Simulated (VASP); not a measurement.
Input of a VASP 6.6.1 run:

Contents of INCAR:

```
PREC = Accurate ; ENCUT = 520
EDIFF = 1E-7 ; ISMEAR = 0
SIGMA = 0.15 ; LREAL = False
LASPH = True ; NELM = 80
ALGO = Fast ; ISIF = 2
LWAVE = False ; LCHARG = False
GGA = PE ; NBANDS = 11
```

Contents of KPOINTS:

```
regular mesh
0
Gamma
  24 24 24
```

Contents of POSCAR:

```
Ni
1.0
    0.0000000000      1.6857517331      1.6857517331
    1.6857517331      0.0000000000      1.6857517331
    1.6857517331      1.6857517331      0.0000000000
Ni
1
Direct
    0.0000000000      0.0000000000      0.0000000000
```

Potentials or basis: VASP PAW PBE potentials, release 64 (Ni).

Command:

```sh
$ cat potpaw_PBE.64/Ni/POTCAR > POTCAR
$ mpirun -np 1 vasp_std > vasp.out
```

**Question.** Estimate the band gap on the k mesh.

**Answer.** Zero (band 5 reaches 11.35 eV, above the bottom of band 6 at 10.18 eV).

**Question.** Estimate the pressure.

**Answer.** 33.1 GPa.

Caveat: the run has no spin polarisation. Spin polarisation is off, so any magnetic state and its effect on volume and gap are missing.

Time and hardware: the PBE single point behind this needed 36 s (wall time) on one MPI rank of AMD EPYC 9R45 (Zen 5). The host was shared, so the time is rough.
